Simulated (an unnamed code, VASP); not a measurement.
## NaHF2: VASP beside the unnamed code

```
Na H F
1.0
     1.69729    0.97993    4.57083
    -1.69729    0.97993    4.57083
     0.00000   -1.95986    4.57083
Na H F
1 1 2
Direct
  0.00000 0.00000 0.00000
  0.49793 0.49793 0.49793
  0.58499 0.58499 0.58499
  0.41708 0.41708 0.41708
```

Change from the starting cell: shortest bond scaled by 1.05, PAW files.

Alike in both runs: task single point; functional LDA; k mesh 7 × 7 × 7; occupations fermi-dirac, width 0.03 eV; no spin polarisation.

|  | VASP | unnamed code |
| --- | --- | --- |
| version | VASP 6.6.1 | unnamed code |
| potentials or method | VASP PAW LDA potentials, release 64 (Na_pv, H, F) | PAW with the unnamed code's default frozen-core files, scalar-relativistic |
| plane-wave cutoff (eV) | 520 | 420 |
| valence electrons in the cell | 22 | 24 |

|  | VASP | unnamed code | unnamed code less VASP |
| --- | --- | --- | --- |
| gap on the k mesh at the Fermi level (eV) | 6.67 | 6.70 | +0.030 |
| pressure (GPa) | -2.0 | -2.0 | -0.04 |
| traceless stress, the component that is largest in VASP (GPa) | -0.90 | -1.52 | -0.618 |
| rms of the force components (eV/Å) | 0.151 | 0.151 | +0.0003 |

LDA's correlation is that of Perdew and Zunger in VASP and of Perdew and Wang (1992) in the unnamed code. Atom by atom the forces differ by 0.043 eV/Å (rms over components). VASP's potentials hold 22 valence electrons a cell and the unnamed code's 24, so a difference there can come from the potentials and not from the codes.

Time and hardware:

- unnamed code: 0.97 s of wall time on 1 thread of an AMD EPYC 9R45 (Zen 5), started by `dft run input.yaml --threads 1 --pin off --max-ram 3072MiB --backend cpu --events-out ev --progress --plain --runs-dir out`.

Each run was timed once on a host shared with other jobs, which can slow it. A run may also have computed things that aren't shown. The unnamed code was a development build. These times show the scale of the cost.
